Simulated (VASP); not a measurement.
# SmO5 (P6mm) in VASP: single point with PBE

Aim: the single point of SmO5 with PBE.

All numbers are computed with VASP 6.6.1; they aren't measurements. Logs are shortened: lines on timing, memory, paths and dates and some standing lists are left out, and cuts for length are marked.

### Step 1. The cell of the first run

Symmetry: P6mm, No. 183, hexagonal system. Conventional cell: a = 4.231 Å, b = 4.231 Å, c = 5.260 Å, α = 90.00°, β = 90.00°, γ = 120.00°. Within 3.4 Å of Sm (site symmetry 6mm) lie 14 O at 2.58 to 3.13 Å. Within 3.4 Å of O (site symmetry 6mm) lie 12 O at 2.55 to 2.85 Å and 2 Sm at 2.58 to 2.68 Å. O (site symmetry 3m) has 7 O at 2.20 to 2.55 Å within 2.9 Å. O (site symmetry 3m) has 7 O at 2.20 to 2.85 Å and 3 Sm at 2.68 Å within 2.9 Å.

The cell was generated, and may not be a known phase.

### Step 2. Single point, PBE

File INCAR:

```
SYSTEM = SmO5
PREC = Accurate ; ENCUT = 600
EDIFF = 1E-6 ; ISMEAR = 0
SIGMA = 0.1 ; LREAL = .FALSE.
LASPH = .TRUE. ; NELM = 200
ALGO = Normal ; ISIF = 2
LWAVE = .FALSE. ; LCHARG = .FALSE.
GGA = PE ; NBANDS = 30
GGA_COMPAT = .FALSE. ; LMAXMIX = 6
```

File KPOINTS:

```
regular mesh
0
G
  6 6 4
  0 0 0
```

File POSCAR:

```
SmO5
1.0
    4.2307236400      0.0000000000      0.0000000000
   -2.1153618200      3.6639141500      0.0000000000
    0.0000000000      0.0000000000      5.2604072600
Sm O
1 5
Direct
    0.0000000000      0.0000000000      0.8250064200
    0.0000000000      0.0000000000      0.3162524900
    0.3333333300      0.6666666700      0.4527436100
    0.6666666700      0.3333333300      0.4527436100
    0.3333333300      0.6666666700      0.0354293400
    0.6666666700      0.3333333300      0.0354293400
```

Potentials or basis: VASP PAW PBE potentials, release 64 (Sm_3, O), 4f in core.

The run is started by

```sh
$ cat potpaw_PBE.64/Sm_3/POTCAR potpaw_PBE.64/O/POTCAR > POTCAR
$ mpirun -np 1 vasp_std > vasp.out
```

OUTCAR:

```text
SYSTEM = SmO5
   PREC = Accurate
   ENCUT = 600
   EDIFF = 1E-6
   ISMEAR = 0
   LREAL = .FALSE.
   LASPH = .TRUE.
   NELM = 200
   ISIF = 2
   GGA = PE

 ion  position               nearest neighbor table
   1  0.000  0.000  0.825-   2 2.58   2 2.68   6 2.68   5 2.68   6 2.68   5 2.68   6 2.68   5 2.68

   2  0.000  0.000  0.316-   1 2.58   1 2.68
   3  0.333  0.667  0.453-
   4  0.667  0.333  0.453-
   5  0.333  0.667  0.035-   1 2.68   1 2.68   1 2.68
   6  0.667  0.333  0.035-   1 2.68   1 2.68   1 2.68

  LATTYP: Found a hexagonal cell.
 ALAT       =     4.2307236400
 C/A-ratio  =     1.2433823874

  Lattice vectors:

 A1 = (   4.2307236400,   0.0000000000,   0.0000000000)
 A2 = (  -2.1153618200,   3.6639141500,   0.0000000000)
 A3 = (   0.0000000000,   0.0000000000,   5.2604072600)

Analysis of symmetry for initial positions (statically):
=====================================================================
 Subroutine PRICEL returns:
 Original cell was already a primitive cell.

 Routine SETGRP: Setting up the symmetry group for a
 hexagonal supercell.

 Subroutine GETGRP returns: Found 12 space group operations
 (whereof 12 operations were pure point group operations)
 out of a pool of 24 trial point group operations.

The static configuration has the point symmetry C_6v.

Analysis of symmetry for dynamics (positions and initial velocities):
=====================================================================
 Subroutine PRICEL returns:
 Original cell was already a primitive cell.

 Routine SETGRP: Setting up the symmetry group for a
 hexagonal supercell.

 Subroutine GETGRP returns: Found 12 space group operations
 (whereof 12 operations were pure point group operations)
 out of a pool of 24 trial point group operations.

The dynamic configuration has the point symmetry C_6v.

 Subroutine INISYM returns: Found 12 space group operations
 (whereof 12 operations are pure point group operations),
 and found     1 'primitive' translations

----------------------------------------------------------------------------------------

                                     Primitive cell

  volume of cell :      81.5416

  direct lattice vectors                    reciprocal lattice vectors
     4.230723640  0.000000000  0.000000000     0.236366183  0.136466080  0.000000000
[... 91 lines left out ...]
   LREAL  =      F    real-space projection
   EDIFFG = 0.1E-04   stopping-criterion for IOM
   NSW    =      0    number of steps for IOM
   IBRION =     -1    ionic relax: 0-MD 1-quasi-New 2-CG
   NFREE  =      0    steps in history (QN), initial steepest desc. (CG)
   ISIF   =      2    stress and relaxation
   ISYM   =      2    0-nonsym 1-usesym 2-fastsym
   POTIM  = 0.5000    time-step for ionic-motion
   TEBEG  =    0.0;   TEEND  =   0.0 temperature during run
   PSTRESS=    0.0 pullay stress
   NELECT =      41.0000    total number of electrons
   NUPDOWN=      -1.0000    fix difference up-down
   EMIN   =  10.00;   EMAX   =-10.00  energy-range for DOS
   EFERMI =   0.00;   METHOD = LEGACY
   ISMEAR =     0;   SIGMA  =   0.10  broadening in eV -4-tet -1-fermi 0-gaus
   EFERMI_NEDOS =   21; number of points for ismear=-14 and -15
   IALGO  =     38    algorithm
   IMIX   =      4    mixing-type and parameters
     AMIX     =   0.40;   BMIX     =  1.00
     AMIX_MAG =   1.60;   BMIX_MAG =  1.00
  volume/ion in A,a.u.               =      13.59        91.71
  Fermi-wavevector in a.u.,A,eV,Ry     =   1.301796  2.460038 23.057432  1.694673
  Thomas-Fermi vector in A             =   2.432906
   LORBIT       =      0    0 simple, 1 ext, 2 COOP (PROOUT), +10 PAW based schemes
   GGA     = PE    functional components
   LHFCALC =     F    Hartree Fock is set to
   AEXX    =    0.0000 exact exchange contribution
   IVDW    =     0    specifies the selected vdW correction
   LEPSILON=     F    determine dielectric tensor
   LRPA    =     F    only Hartree local field effects (RPA)
 non-spin polarized calculation
 Gauss-broadening in eV      SIGMA  =   0.10
  energy-cutoff  :      600.00
  volume of cell :       81.54
 maximum number of plane-waves:      2763
 NGX is ok and might be reduce to    36
   NGX = 17   NGY = 17   NGZ = 21

 number of electron      41.0000014 magnetization

 Free energy of the ion-electron system (eV)
  ---------------------------------------------------
  ext. energy  EPLUGINS =         0.00000000
  ---------------------------------------------------
  free energy    TOTEN  =       -27.57477257 eV

  energy without entropy =      -27.50647709  energy(sigma->0) =      -27.54062483

 E-fermi :   0.3779     XC(G=0): -10.2541

 val. band max:        0.3710060231   @ k =   0.3333   0.0000   0.0000
 cond. band min:       0.3954252798   @ k =   0.3333   0.0000   0.5000
 fundamental gap:      0.0244192568
 Fermi energy:         0.3778770920

 k-point     1 :       0.0000    0.0000    0.0000
  band No.  band energies     occupation
      1     -39.7654      2.00000
      2     -19.0717      2.00000
      3     -18.9957      2.00000
      4     -18.9957      2.00000
      5     -17.4241      2.00000
      6     -15.9693      2.00000
[... 682 lines left out ...]
     29       7.2286      0.00000
     30      10.3161      0.00000

------------------------ aborting loop because EDIFF is reached ----------------------------------------

  FORCE on cell =-STRESS in cart. coord.  units (eV):
  Direction    XX          YY          ZZ          XY          YZ          ZX
  --------------------------------------------------------------------------------------
  -------------------------------------------------------------------------------------
  Total       -7.2684253     -7.2684253    -15.2683100      0.0000000      0.0000000      0.0000000
  in kB     -142.8142674   -142.8142675   -300.0006779      0.0000000      0.0000000      0.0000000
  external PRESSURE =    -195.2097376 kB  Pullay stress =       0.0000000 kB

 VOLUME and BASIS-vectors are now :
 -----------------------------------------------------------------------------
  energy-cutoff  :      600.00
  volume of cell :       81.54
      direct lattice vectors                 reciprocal lattice vectors
     4.230723640  0.000000000  0.000000000     0.236366183  0.136466080  0.000000000
    -2.115361820  3.663914150  0.000000000     0.000000000  0.272932159  0.000000000
     0.000000000  0.000000000  5.260407260     0.000000000  0.000000000  0.190099350

 POSITION                                       TOTAL-FORCE (eV/Angst)
 -----------------------------------------------------------------------------------
      0.00000      0.00000      4.33987         0.000000      0.000000      1.026503
      0.00000      0.00000      1.66362         0.000000     -0.000000      1.024635
     -0.00000      2.44261      2.38162         0.000000     -0.000000     -0.052410
      2.11536      1.22130      2.38162        -0.000000      0.000000     -0.052410
     -0.00000      2.44261      0.18637         0.000000      0.000000     -0.973159
      2.11536      1.22130      0.18637        -0.000000     -0.000000     -0.973159
 -----------------------------------------------------------------------------------
    total drift:                               -0.000000     -0.000000      0.000045

  FREE ENERGIE OF THE ION-ELECTRON SYSTEM (eV)
  ---------------------------------------------------
  free  energy   TOTEN  =       -27.5747725726 eV

  energy  without entropy=      -27.5064770909  energy(sigma->0) =      -27.54062483
```

OSZICAR:

```text
N       E                     dE             d eps       ncg     rms          rms(c)
DAV:   1     0.309098281205E+03    0.30910E+03   -0.23181E+04  1260   0.145E+03
DAV:   2    -0.103002204672E+02   -0.31940E+03   -0.30874E+03  1602   0.340E+02
DAV:   3    -0.296878927895E+02   -0.19388E+02   -0.18990E+02  1414   0.846E+01
DAV:   4    -0.299189922814E+02   -0.23110E+00   -0.23062E+00  1290   0.101E+01
[... 11 lines left out ...]
DAV:  16    -0.275747675899E+02    0.76108E-04   -0.47969E-04  1392   0.702E-02    0.225E-02
DAV:  17    -0.275747772165E+02   -0.96267E-05   -0.37019E-05  1266   0.241E-02    0.304E-02
DAV:  18    -0.275747746678E+02    0.25487E-05   -0.81980E-05  1086   0.223E-02    0.209E-02
DAV:  19    -0.275747730085E+02    0.16593E-05   -0.50657E-06   630   0.732E-03    0.969E-03
DAV:  20    -0.275747725726E+02    0.43586E-06   -0.17058E-06   630   0.425E-03
   1 F= -.27574773E+02 E0= -.27540625E+02  d E =-.682955E-01
```

stdout:

```text
POSCAR found type information on POSCAR SmO
 POSCAR found :  2 types and       6 ions
 scaLAPACK will be used
 LDA part: xc-table for (Slater+PW92), standard interpolation
 POSCAR, INCAR and KPOINTS ok, starting setup
 FFT: planning ... GRIDC
 FFT: planning ... GRID_SOFT
 FFT: planning ... GRID
 WAVECAR not read
 entering main loop
```

It took 2.3 min on 1 thread of Intel Xeon Platinum 8259CL at 2.50GHz (Skylake/Cascade Lake), shared host; peak memory 0.24 GiB.

What came out:

| Quantity | Value |
| --- | --- |
| Free energy | -27.5748 eV |
| Pressure | -19.5 GPa |
| Largest force | 1.027 eV/Å |
| Band gap on the k mesh | zero (an odd number of electrons rules out a gap without spin polarisation) |

Forces on the atoms (eV/Å):
```
Sm   0.000  0.000  1.027
O    0.000  0.000  1.025
O    0.000  0.000 -0.052
O    0.000  0.000 -0.052
O    0.000  0.000 -0.973
O    0.000  0.000 -0.973
```

Levels at points of the mesh, in eV from the Fermi level:
| k point | band 16 | band 17 | band 18 | band 19 | band 20 | band 21 | band 22 | band 23 | band 24 | band 25 |
| --- | --- | --- | --- | --- | --- | --- | --- | --- | --- | --- |
| (0.00, 0.00, 0.00) | -1.99 | -1.99 | -1.10 | -0.36 | -0.36 | 0.03 | 0.76 | 0.76 | 0.89 | 5.26 |
| (0.50, 0.00, 0.00) | -1.42 | -0.51 | -0.41 | -0.26 | -0.06 | 0.07 | 0.37 | 0.38 | 0.58 | 5.02 |
| (0.00, 0.00, 0.50) | -2.21 | -1.86 | -1.59 | -1.58 | -0.11 | -0.11 | 0.17 | 0.77 | 0.77 | 5.49 |
| (0.50, 0.00, 0.50) | -1.50 | -1.19 | -0.74 | -0.50 | -0.33 | -0.08 | -0.01 | 0.13 | 0.17 | 5.44 |

Caveat: the stress differs along the axes, from -30 to -14 GPa; spin-orbit coupling is left out, which moves the levels of the heavy elements; the 4f electrons are frozen in the core, so they carry no moment and show no levels; an odd number of electrons without spin polarisation forces a metal; a magnetic or distorted state may lie lower; the run has no spin polarisation. Spin polarisation is off, so any magnetic state and its effect on volume and gap are missing.

The gap in the log of VASP goes by the Fermi energy; the results here count the filled bands.